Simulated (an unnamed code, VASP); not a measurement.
**One calculation of Bi2Te3, two programs**

```
CELL_PARAMETERS angstrom
2.19300 1.26613 10.16567
-2.19300 1.26613 10.16567
0.00000 -2.53226 10.16567
ATOMIC_POSITIONS crystal
Bi 0.40000 0.40000 0.40000
Bi 0.58684 0.58684 0.62633
Te 0.00000 0.00000 0.00000
Te 0.20950 0.20950 0.20950
Te 0.79050 0.79050 0.79050
```

Alike in both runs: task single point; functional PBE; k mesh 6 × 6 × 6; no spin polarisation.

|  | VASP | unnamed code |
| --- | --- | --- |
| version | VASP 6.6.1 | unnamed code |
| potentials or method | VASP PAW PBE potentials, release 64 (Bi_d, Te), cutoff 520 eV | plane waves, PAW |
| occupations | gaussian, width 0.01 eV | fixed |
| valence electrons in the cell | 48 | 78 |

VASP gave:

- rms of the force components (eV/Å): 0.102

**Question.** What did the unnamed code give for the same quantities?

**Answer.** rms of the force components (eV/Å): 0.101.

Atom by atom the forces differ by 0.006 eV/Å (rms over components). VASP's potentials hold 48 valence electrons a cell and the unnamed code's 78, so a difference there can come from the potentials and not from the codes.

Neither program's run includes spin-orbit coupling.

Cost of the runs:

- unnamed code: 42 s of wall time on 1 thread of an Arm Neoverse V1.

Each time is that of a single run on a shared host, so it is rough. A time includes anything else that the run computed. The unnamed code was a development build. These times show the scale of the cost.
